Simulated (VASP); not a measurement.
Input of a VASP 6.6.1 run:

Contents of INCAR:

```
ALGO = Normal
EDIFF = 1E-6
ENCUT = 520
GGA = PE
ISIF = 2
ISMEAR = 0
LASPH = True
LCHARG = False
LREAL = False
LWAVE = False
NBANDS = 35
NELM = 60
PREC = Accurate
SIGMA = 0.1
```

KPOINTS

```
k-points
0
Gamma
  6 6 2
```

File POSCAR:

```
Ga3BSb2
1.0
    3.0244349789      0.0000000000      0.0000000000
    0.0000000000      3.0244349789      0.0000000000
    0.0000000000      0.0000000000     13.5424651063
Ga B Sb
3 1 2
Direct
    0.5000000000      0.5000000000      0.0982572106
    0.5000000000      0.5000000000      0.5000000000
    0.5000000000      0.5000000000      0.9017427894
    0.0000000000      0.0000000000      0.0000000000
    0.0000000000      0.0000000000      0.3016496360
    0.0000000000      0.0000000000      0.6983503640
```

Potentials or basis: VASP PAW PBE potentials, release 64 (Ga_d, B, Sb).

Run with:

```sh
$ cat potpaw_PBE.64/Ga_d/POTCAR potpaw_PBE.64/B/POTCAR potpaw_PBE.64/Sb/POTCAR > POTCAR
$ mpirun -np 1 vasp_std > vasp.out
```

(1) Predict the largest force.

(2) What does it give for the band gap on the k mesh?

(3) What does it give for the pressure?

Answers

(1) 0.030 eV/Å.

(2) zero (bands 26 and 27 overlap by 4.85 eV).

(3) 0.2 GPa.

Caveat: spin-orbit coupling is left out, which moves the levels of the heavy elements.

The PBE single point behind this (6 atoms in its input) needed 45 s of wall time on one MPI rank of Intel Xeon Platinum 8488C (Sapphire Rapids). The host was shared with other jobs.
